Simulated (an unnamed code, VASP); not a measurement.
**One calculation of CsCl, two programs**

Contents of POSCAR:

```
CsCl
1.0
    4.1368324570      0.0000000000      0.0000000000
    0.0000000000      4.1368324570      0.0000000000
    0.0000000000      0.0000000000      4.1368324570
Cs Cl
1 1
Direct
    0.0000000000      0.0000000000      0.0000000000
    0.5000000000      0.5000000000      0.5000000000
```

File INCAR.step1:

```
SYSTEM = CsCl
PREC     = Accurate       ! precision mode
ENCUT    = 550            ! plane-wave cutoff, eV
ISMEAR   = 0              ! smearing method
SIGMA    = 0.01           ! smearing width, eV
LREAL    = .False.        ! projectors in reciprocal space
LASPH    = .True.         ! aspherical terms in the spheres
NELM     = 120            ! most SCF steps
NBANDS   = 15             ! bands
GGA      = PE             ! functional
ALGO     = Normal         ! electronic algorithm
EDIFF    = 1E-5           ! SCF threshold, eV
LWAVE    = .True.         ! write WAVECAR
LCHARG   = .False.        ! write CHGCAR
GGA_COMPAT= .False.
```

Contents of INCAR.step2:

```
SYSTEM = CsCl
PREC     = Accurate       ! precision mode
ENCUT    = 550            ! plane-wave cutoff, eV
EDIFF    = 1E-6           ! SCF threshold, eV
ISMEAR   = 0              ! smearing method
SIGMA    = 0.01           ! smearing width, eV
LREAL    = .False.        ! projectors in reciprocal space
LASPH    = .True.         ! aspherical terms in the spheres
NELM     = 120            ! most SCF steps
ALGO     = Normal         ! electronic algorithm
ISIF     = 2              ! what is computed and relaxed
LWAVE    = .False.        ! write WAVECAR
LCHARG   = .False.        ! write CHGCAR
METAGGA  = R2SCAN         ! meta-GGA
LMIXTAU  = .True.       
NBANDS   = 15             ! bands
ISTART   = 1            
GGA_COMPAT= .False.
```

Contents of KPOINTS:

```
regular mesh
0
Gamma
  4 4 4
  0 0 0
```

Input for the unnamed code:

```yaml
crystal:
  lattice:
    - [4.136832457, 0.0, 0.0]
    - [0.0, 4.136832457, 0.0]
    - [0.0, 0.0, 4.136832457]
  atoms:
    - { symbol: Cs, position: [0.0, 0.0, 0.0] }
    - { symbol: Cl, position: [0.5, 0.5, 0.5] }
kpoints:
  mp_grid: { grid: [4, 4, 4] }
hamiltonian:
  xc: r2scan
scf:
  occupations: { method: fixed }
  n_extra_bands: 4
  mixing: { ndim: 2 }
  max_iter: 51
output:
  forces: true
  stress: true
  eigenvalues: true
```

Alike in both runs: task single point; functional r2SCAN; k mesh 4 × 4 × 4; no spin polarisation.

|  | VASP | unnamed code |
| --- | --- | --- |
| version | VASP 6.6.1 | unnamed code |
| potentials or method | VASP PAW PBE potentials, release 64 (Cs_sv, Cl) | plane waves |
| plane-wave cutoff (eV) | 550 | 500 |
| occupations | gaussian, width 0.01 eV | fixed |
| valence electrons in the cell | 16 | 16 |

|  | VASP | unnamed code | unnamed code less VASP |
| --- | --- | --- | --- |
| gap on the k mesh at the Fermi level (eV) | 5.91 | 5.91 | +0.004 |
| pressure (GPa) | 0.1 | 0.1 | -0.04 |

VASP's potentials were made for PBE, not for r2SCAN.

Neither program's run includes spin-orbit coupling.

How long it took:

|  | unnamed code | VASP |
| --- | --- | --- |
| wall time | 0.8 s | not given |
| run on | 4 threads | 1 core |
| processor | Arm Neoverse V2 | AMD EPYC 7R13 (Zen 3) |
| launch command | `dft run input.yaml --threads 4 --pin off --max-ram 5529MiB --backend cpu --events-out ev --progress --plain --runs-dir out` | `mpirun -np 1 vasp_std > vasp.out` |

Each run was timed once on a host shared with other jobs, which can slow it. A run may also have computed things that aren't shown. The unnamed code was a development build. These times show the scale of the cost.
